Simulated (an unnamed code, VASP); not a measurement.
**CdS: VASP beside the unnamed code**

```
Cd S
1.0
    -3.58064    2.12133   -0.00003
    -3.55275   -2.07303   -0.00090
    -0.11173    0.00324   13.28812
Cd S
4 4
Cartesian
  -5.6144 -0.0027 4.6558
  -5.7782 -0.0535 11.1506
  -0.7461 0.2097 1.2888
  -0.8606 -0.1142 7.7736
  -0.8610 -0.0070 5.3990
  -0.9601 -0.0281 11.9079
  -5.5315 0.0374 1.8682
  -5.6039 0.1440 8.3618
```

Change from the starting cell: cell x2, atoms moved at random (sigma 0.1 Å) and cell strained at random (1.5 %), then relaxed without symmetry.

Alike in both runs: task relaxation of cell and atoms; functional PBE; k mesh 4 × 4 × 1; occupations gaussian, width 0.1 eV; no spin polarisation.

|  | VASP | unnamed code |
| --- | --- | --- |
| version | VASP 6.6.1 | unnamed code |
| potentials or method | VASP PAW PBE potentials, release 64 (Cd, S) | scalar-relativistic, plane waves, PAW |
| plane-wave cutoff (eV) | 600 | 420 |
| valence electrons in the cell | 72 | 104 |

```csv
,VASP,unnamed code,unnamed code less VASP
"gap on the k mesh at the Fermi level, each at its own relaxed structure (eV)",1.10,1.09,-0.004
relaxed volume (Å³/atom),26.19,26.06,-0.125
relaxed length of the cell vector where the two differ most in proportion (Å),4.210,4.188,-0.0222
```

VASP's potentials hold 72 valence electrons a cell and the unnamed code's 104, so a difference there can come from the potentials and not from the codes.

The k mesh is coarse, so the values compare programs but aren't converged.

How long it took:

|  | VASP | unnamed code |
| --- | --- | --- |
| wall time | not given | 42 s |
| run on | 1 core | 1 thread |
| processor | Intel Xeon Platinum 8259CL (Skylake/Cascade Lake) | Arm Neoverse V1 |
| launch command | `mpirun -np 1 vasp_std > vasp.out` | `dft run input.yaml --threads 1 --pin off --max-ram 2560MiB --backend cpu --events-out ev --progress --plain --runs-dir out` |

Each run was timed once on a host shared with other jobs, which can slow it. The unnamed code's time covers its whole relaxation, of 4 steps. The unnamed code was a development build.
